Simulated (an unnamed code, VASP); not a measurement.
Two plane-wave programs on CuAu

```
Cu Au
1.0
     2.77200    0.00000    0.00000
     0.00000    2.77200    0.00000
     0.00000    0.00000    3.67000
Cu Au
1 1
Direct
  0.50000 0.50000 0.50000
  0.00000 0.00000 0.00000
```

Change from the starting cell: strain -0.0100 x Voigt [1, 1, 0, 0, 0, 0], atoms carried along.

Alike in both runs: task single point; functional PBEsol; k mesh 18 × 18 × 14; occupations gaussian, width 0.15 eV; no spin polarisation.

```csv
,VASP,unnamed code
version,VASP 6.6.1,unnamed code
potentials or method,"VASP PAW PBE potentials, release 64 (Cu, Au)","scalar-relativistic, plane waves, PAW"
plane-wave cutoff (eV),520,420
valence electrons in the cell,22,38
```

|  | VASP | unnamed code | unnamed code less VASP |
| --- | --- | --- | --- |
| gap on the k mesh at the Fermi level (eV) | none | none | - |
| pressure (GPa) | 1.7 | 1.5 | -0.13 |
| traceless stress, the component that is largest in VASP (GPa) | -0.74 | -0.81 | -0.064 |

VASP's potentials were made for PBE, not for PBEsol. A gap of «none» marks a metal or a gap that the smearing closes. The functional is the same, so the differences come from potentials, cutoffs and numerics. VASP's potentials hold 22 valence electrons a cell and the unnamed code's 38, so a difference there can come from the potentials and not from the codes.

Spin-orbit coupling is off throughout.

Cost of the runs:

|  | VASP | unnamed code |
| --- | --- | --- |
| wall time | not given | 11 s |
| run on | 1 core | 1 thread |
| processor | AMD EPYC 9R14 (Zen 4) | Arm Neoverse V2 |
| launch command | `mpirun -np 1 vasp_std > vasp.out` | `dft run input.yaml --threads 1 --pin off --max-ram 2560MiB --backend cpu --events-out ev --progress --plain --runs-dir out` |

Each time is that of a single run on a shared host, so it is rough. A run may also have computed things that aren't shown. The unnamed code was a development build.
